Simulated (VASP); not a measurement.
YbB2: single point with PBE

The system is YbB2.

```
Yb B
1.0
     3.25030    0.00000    0.00000
    -1.62515    2.81484    0.00000
     0.00000    0.00000    3.73150
Yb B
1 2
Direct
  0.00000 0.00000 0.00000
  0.66667 0.33333 0.50000
  0.33333 0.66667 0.50000
```

* Program: VASP 6.6.1
* Task: single point
* Functional: PBE
* Potentials or basis: VASP PAW PBE potentials, release 64 (Yb, B)
* Cutoff: 520 eV
* k mesh: 8 × 8 × 6
* Occupations: gaussian, width 0.1 eV
* Spin: collinear spin, ferromagnetic start
* Starting moments: [1.0, 0.0, 0.0] μB
* Dipole correction: no
* Further INCAR settings: ALGO = Normal; EDIFF = 1e-06; NBANDS = 26

| Item | Value |
| --- | --- |
| Pressure | 3.3 GPa |
| Net moment | -0.05 μB per cell |
| Site moments | Yb -0.04; B -0.00 μB |
| Valence electrons inside the program's atomic spheres | Yb 22.37; B 1.83 |

Stress tensor (GPa, compression positive):
```
0.46 0.00 0.00
0.00 0.46 0.00
0.00 0.00 8.93
```

Levels at points of the mesh, in eV from the Fermi level:
Spin up:
```
           k point  band 11  band 12  band 13  band 14  band 15  band 16  band 17  band 18  band 19  band 20
(0.00, 0.00, 0.00)    -0.43    -0.38    -0.38    -0.30    -0.18     0.18     6.16     6.68     6.68     6.85
(0.50, 0.00, 0.00)    -0.42    -0.34    -0.31    -0.26     0.07     0.08     3.73     5.94     7.18     7.96
(0.00, 0.00, 0.50)    -0.30    -0.29    -0.29     0.99     0.99     3.33     3.33     4.14     4.14     4.61
(0.50, 0.00, 0.50)    -0.47    -0.40    -0.35    -0.30    -0.27    -0.08     5.46     6.85     9.20     9.80
```
Spin down:
```csv
k point,band 12,band 13,band 14,band 15,band 16,band 17,band 18,band 19
"(0.00, 0.00, 0.00)",-0.42,-0.42,-0.34,-0.18,0.15,6.16,6.68,6.68
"(0.50, 0.00, 0.00)",-0.38,-0.35,-0.29,0.05,0.07,3.72,5.94,7.17
"(0.00, 0.00, 0.50)",-0.33,-0.33,0.97,0.97,3.32,3.32,4.14,4.14
"(0.50, 0.00, 0.50)",-0.44,-0.39,-0.34,-0.31,-0.10,5.46,6.85,9.20
```

Wall time 97 s on 1 thread of Intel(R) Xeon(R) 6975P-C (Granite Rapids), on a shared host, peak memory 0.21 GiB.

Caveat: the stress differs along the axes, from 0 to 9 GPa; spin-orbit coupling is left out, which moves the levels of the heavy elements. The state reached can hang on the start; a lower one may exist.
